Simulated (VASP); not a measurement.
Here is a VASP 6.6.1 calculation.

The input POSCAR:

```
Fe3Co
1.0
    4.0235794450      0.0000000000      0.0000000000
    0.0000000000      4.0235794450      0.0000000000
    0.0000000000      0.0000000000      2.8277051700
Fe Co
3 1
Direct
    0.5000000000      0.5000000000      0.0000000000
    0.5000000000      0.0000000000      0.5000000000
    0.0000000000      0.5000000000      0.5000000000
    0.0000000000      0.0000000000      0.0000000000
```

The input INCAR.step1:

```
SYSTEM = Fe3Co
  PREC = Accurate
  ENCUT = 520
  ISMEAR = 0
  SIGMA = 0.1
  LREAL = .FALSE.
  LASPH = .TRUE.
  NELM = 80
  NBANDS = 24
  GGA = PE
  ALGO = Normal
  EDIFF = 1E-4
  LWAVE = .TRUE.
  LCHARG = .FALSE.
```

Contents of INCAR.step2:

```
SYSTEM = Fe3Co
  PREC = Accurate
  ENCUT = 520
  EDIFF = 1E-6
  ISMEAR = 0
  SIGMA = 0.1
  LREAL = .FALSE.
  LASPH = .TRUE.
  NELM = 80
  ALGO = Normal
  ISIF = 2
  LWAVE = .FALSE.
  LCHARG = .FALSE.
  METAGGA = R2SCAN
  LMIXTAU = .TRUE.
  NBANDS = 24
  ISTART = 1
```

The input KPOINTS:

```
Automatic mesh
0
G
  10 10 14
  0 0 0
```

Potentials or basis: VASP PAW PBE potentials, release 64 (Fe, Co).

Run with:

```console
$ cat potpaw_PBE.64/Fe/POTCAR potpaw_PBE.64/Co/POTCAR > POTCAR
$ cp INCAR.step1 INCAR
$ mpirun -np 1 vasp_std > vasp.out
$ cp INCAR.step2 INCAR
$ mpirun -np 1 vasp_std > vasp.out
```

(1) What does it give for the pressure?

## Answers

(1) -25.9 GPa.

Caveat: the PAW data sets were made with another functional, which shifts forces and pressure a little; the run has no spin polarisation.

Timing: the r2SCAN single point behind this (4 atoms in its input) took 11 min of wall time on one MPI rank of AMD EPYC 7R13 (Zen 3). The host was shared, so the time is rough.
